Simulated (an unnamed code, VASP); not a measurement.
**One calculation of TaS2, two programs**

INCAR

```
SYSTEM = TaS2
  ALGO = Normal
  DIPOL = 0.5 0.5 0.359
  EDIFF = 1E-6
  ENCUT = 400
  GGA = PE
  GGA_COMPAT = .False.
  IDIPOL = 3
  ISIF = 2
  ISMEAR = 0
  IVDW = 12
  LASPH = .True.
  LCHARG = .False.
  LDIPOL = .True.
  LREAL = .False.
  LWAVE = .False.
  NBANDS = 18
  NELM = 120
  NELMDL = -8
  PREC = Accurate
  SIGMA = 0.04
```

Contents of KPOINTS:

```
k-points
0
Gamma
  12 12 1
  0 0 0
```

Contents of POSCAR:

```
TaS2
1.0
    3.3015180398      0.0000000000      0.0000000000
   -1.6507590199      2.8591984935      0.0000000000
    0.0000000000      0.0000000000     25.9200000000
S Ta
2 1
Direct
    0.6666666667      0.3333333333      0.2987722648
    0.6666666667      0.3333333333      0.4198479687
    0.3333333333      0.6666666667      0.3593699667
```

Input for the unnamed code:

```yaml
crystal:
  lattice:
    - [3.3015180398, 0.0, 0.0]
    - [-1.6507590199, 2.8591984935, 0.0]
    - [0.0, 0.0, 25.92]
  atoms:
    - { symbol: S, position: [0.6666666667, 0.3333333333, 0.2987722648] }
    - { symbol: Ta, position: [0.3333333333, 0.6666666667, 0.3593699667] }
    - { symbol: S, position: [0.6666666667, 0.3333333333, 0.4198479687] }
basis:
  ecutwfc: 420
kpoints:
  mp_grid: { grid: [12, 12, 1] }
hamiltonian:
  xc: pbe
  dispersion: d3bj
  pseudopotentials: { kind: paw, paw: { folder: soft_1 } }
scf:
  occupations: { method: gaussian, width: 0.04 }
  n_extra_bands: 7
  max_iter: 160
output:
  forces: true
  eigenvalues: true
  write_density: true
  write_potential: true
  elf: true
  volumetric_format: npy
efield:
  axis: 3
  dipole_correction: true
```

Alike in both runs: task single point; functional PBE; dispersion D3(BJ); k mesh 12 × 12 × 1; occupations gaussian, width 0.04 eV; no spin polarisation.

```csv
,VASP,unnamed code
version,VASP 6.6.1,unnamed code
potentials or method,"VASP PAW PBE potentials, release 64 (S, Ta_pv), cutoff 400 eV","scalar-relativistic, plane waves, PAW"
valence electrons in the cell,23,25
```

```csv
,VASP,unnamed code,unnamed code less VASP
gap on the k mesh at the Fermi level (eV),none,none,-
rms of the force components (eV/Å),0.024,0.022,-0.0023
```

A gap of «none» marks a metal or a gap that the smearing closes. VASP's potentials hold 23 valence electrons a cell and the unnamed code's 25, so a difference there can come from the potentials and not from the codes. The unnamed code's warnings: xc potential rough in thin density.

Spin-orbit coupling is off throughout.

Cost of the runs:

- unnamed code: 8.4 s of wall time on 2 threads of an Intel Xeon Platinum 8259CL (Skylake/Cascade Lake), started by `dft run input.yaml --threads 2 --pin off --max-ram 5120MiB --backend cpu --events-out ev --progress --plain --runs-dir out`.

Each time is that of a single run on a shared host, so it is rough. A time includes anything else that the run computed. The unnamed code was a development build. These times show the scale of the cost.
